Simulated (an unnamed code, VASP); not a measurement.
**Two plane-wave programs on NiO**

```
Ni O
1.0
     0.00000    2.09131    2.09131
     2.09131    0.00000    2.09131
     2.09131    2.09131    0.00000
Ni O
1 1
Cartesian
  0.0000 0.0000 0.0000
  2.0913 2.0913 2.0913
```

Alike in both runs: task single point; functional BLYP; k mesh 10 × 10 × 10; occupations gaussian, width 0.05 eV; collinear spin; Hubbard terms Ni d U = 6.2 eV.

|  | VASP | unnamed code |
| --- | --- | --- |
| version | VASP 6.6.1 | unnamed code |
| potentials or method | VASP PAW PBE potentials, release 64 (Ni, O) | scalar-relativistic, plane waves, PAW |
| plane-wave cutoff (eV) | 600 | 420 |
| valence electrons in the cell | 16 | 24 |

|  | VASP | unnamed code | unnamed code less VASP |
| --- | --- | --- | --- |
| gap on the k mesh at the Fermi level (eV) | 2.43 | 2.16 | -0.269 |
| least direct gap on the mesh (eV) | 3.08 | 2.82 | -0.262 |
| pressure (GPa) | 9.6 | 20.3 | +10.70 |
| net moment per atom (μB) | 1.00 | 1.00 | 0.000 |
| size of the moment on the site where the two differ most (μB) | 1.81 | 1.71 | -0.096 |

VASP's potentials were made for PBE, not for BLYP. Site moments also hang on the region over which each program counts them. The programs project onto different local orbitals, so the same U acts differently, and such runs can settle in different states. VASP's potentials hold 16 valence electrons a cell and the unnamed code's 24, so a difference there can come from the potentials and not from the codes.

Cost of the runs:

|  | VASP | unnamed code |
| --- | --- | --- |
| wall time | not given | 1.3 s |
| run on | 1 core | 4 threads |
| processor | Intel Xeon 8259CL | Arm Neoverse V1 |
| launch command | `mpirun -np 1 vasp_std > vasp.out` | `dft run input.yaml --threads 4 --pin off --max-ram 8192MiB --backend cpu --events-out ev --progress --plain --runs-dir out` |

Each run was timed once on a shared host, so it is rough. A time includes anything else that the run computed. The unnamed code was a development build. These times show the scale of the cost.
